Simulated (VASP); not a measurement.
Here is a VASP 6.6.1 calculation.

INCAR

```
PREC = Accurate ; ENCUT = 1000
EDIFF = 1E-6 ; ISMEAR = 0
SIGMA = 0.1 ; LREAL = False
LASPH = True ; NELM = 120
ALGO = Normal ; ISIF = 2
LWAVE = False ; LCHARG = True
LDIPOL = True ; IDIPOL = 3
DIPOL = 0.5 0.5 0.355 ; GGA = PE
LELF = True ; LVHAR = True
LVACPOTAV = True ; NBANDS = 39
GGA_COMPAT = False ; NELMDL = -8
```

File KPOINTS:

```
Automatic mesh
0
Gamma
  8 8 1
```

Contents of POSCAR:

```
W4O
1.0
    3.1836991688      0.0000000000      0.0000000000
    0.0000000000      3.1836991688      0.0000000000
    0.0000000000      0.0000000000     20.1425775749
W O
4 1
Direct
    0.5000000000      0.5000000000      0.1985843165
    0.0000000000      0.0000000000      0.2776134069
    0.5000000000      0.5000000000      0.3599451800
    0.0000000000      0.0000000000      0.4290700901
    0.1250000000      0.1250000000      0.5102588486
```

Potentials or basis: VASP PAW PBE potentials, release 64 (W_sv, O_h).

Launch:

```sh
$ cat potpaw_PBE.64/W_sv/POTCAR potpaw_PBE.64/O_h/POTCAR > POTCAR
$ mpirun -np 1 vasp_std > vasp.out
```

Task: Predict the band gap on the k mesh.

Result: Zero (bands 31 and 32 overlap by 2.11 eV).

Task: Predict the largest force.

Result: 2.566 eV/Å.

Forces in eV/Å, atoms in the order of the input:
```
W   -0.015 -0.015  1.993
W    0.085  0.085 -2.345
W   -0.401 -0.401 -2.503
W    0.440  0.440  2.448
O   -0.109 -0.109  0.407
```

Caveat: spin-orbit coupling is left out, which moves the levels of the heavy elements.

The PBE single point behind this (5 atoms in its input) needed 17 min on one MPI rank of Intel Xeon Platinum 8488C (Sapphire Rapids). The host was shared with other jobs.
